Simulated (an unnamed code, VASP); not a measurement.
Two plane-wave programs on LaS3

INCAR

```
SYSTEM = LaS3
PREC = Accurate
ENCUT = 520
EDIFF = 1E-7
ISMEAR = 0
SIGMA = 0.1
LREAL = .False.
LASPH = .True.
NELM = 100
ALGO = Normal
ISIF = 2
LWAVE = .False.
LCHARG = .False.
GGA = PE
NBANDS = 22
```

Contents of KPOINTS:

```
regular mesh
0
Gamma
  6 6 2
  0 0 0
```

Contents of POSCAR:

```
LaS3
1.0
    1.9321583700     -2.5854025200      0.0000000000
    1.9321583700      2.5854025200      0.0000000000
    0.0000000000      0.0000000000     10.5111266500
La S
1 3
Direct
    0.0000000000      0.0000000000      0.0000000000
    0.5000000000      0.5000000000      0.7433156400
    0.0000000000      0.0000000000      0.5000000000
    0.5000000000      0.5000000000      0.2566843600
```

Input for the unnamed code:

```yaml
crystal:
  lattice:
    - [1.93215837, -2.58540252, 0.0]
    - [1.93215837, 2.58540252, 0.0]
    - [0.0, 0.0, 10.51112665]
  atoms:
    - { symbol: La, position: [0.0, 0.0, 0.0] }
    - { symbol: S, position: [0.5, 0.5, 0.74331564] }
    - { symbol: S, position: [0.0, 0.0, 0.5] }
    - { symbol: S, position: [0.5, 0.5, 0.25668436] }
basis:
  ecutwfc: 420
kpoints:
  mp_grid: { grid: [6, 6, 2] }
hamiltonian:
  xc: pbe
scf:
  occupations: { method: gaussian, width: 0.1 }
  lower_state_search: "off"
output:
  forces: true
  stress: true
  eigenvalues: true
```

Change from the starting cell: species swapped into the Nb3In type (Cmmm, No. 65).

Alike in both runs: task single point; functional PBE; k mesh 6 × 6 × 2; occupations gaussian, width 0.1 eV; no spin polarisation.

|  | VASP | unnamed code |
| --- | --- | --- |
| version | VASP 6.6.1 | unnamed code |
| potentials or method | VASP PAW PBE potentials, release 64 (La, S) | scalar-relativistic, plane waves, PAW |
| plane-wave cutoff (eV) | 520 | 420 |
| valence electrons in the cell | 29 | 29 |

```csv
,VASP,unnamed code,unnamed code less VASP
gap on the k mesh at the Fermi level (eV),none,none,-
pressure (GPa),-8.6,-8.6,+0.04
"traceless stress, the component that is largest in VASP (GPa)",-10.98,-10.94,+0.042
rms of the force components (eV/Å),0.766,0.761,-0.0047
```

Atom by atom the forces differ by 0.005 eV/Å (rms over components). A gap of «none» marks a metal or a gap that the smearing closes.

Neither program's run includes spin-orbit coupling.

Cost of the runs:

|  | unnamed code | VASP |
| --- | --- | --- |
| wall time | 1.6 s | not given |
| run on | 1 thread | 1 core |
| processor | Intel Xeon 6975P-C (Granite Rapids) | Intel Xeon Platinum 8259CL (Skylake/Cascade Lake) |
| launch command | `dft run input.yaml --threads 1 --pin off --max-ram 2560MiB --backend cpu --events-out ev --progress --plain --runs-dir out` | `mpirun -np 1 vasp_std > vasp.out` |

Each run was timed once on a shared host, so it is rough. A run may also have computed things that aren't shown. The unnamed code was a development build. These times show the scale of the cost.
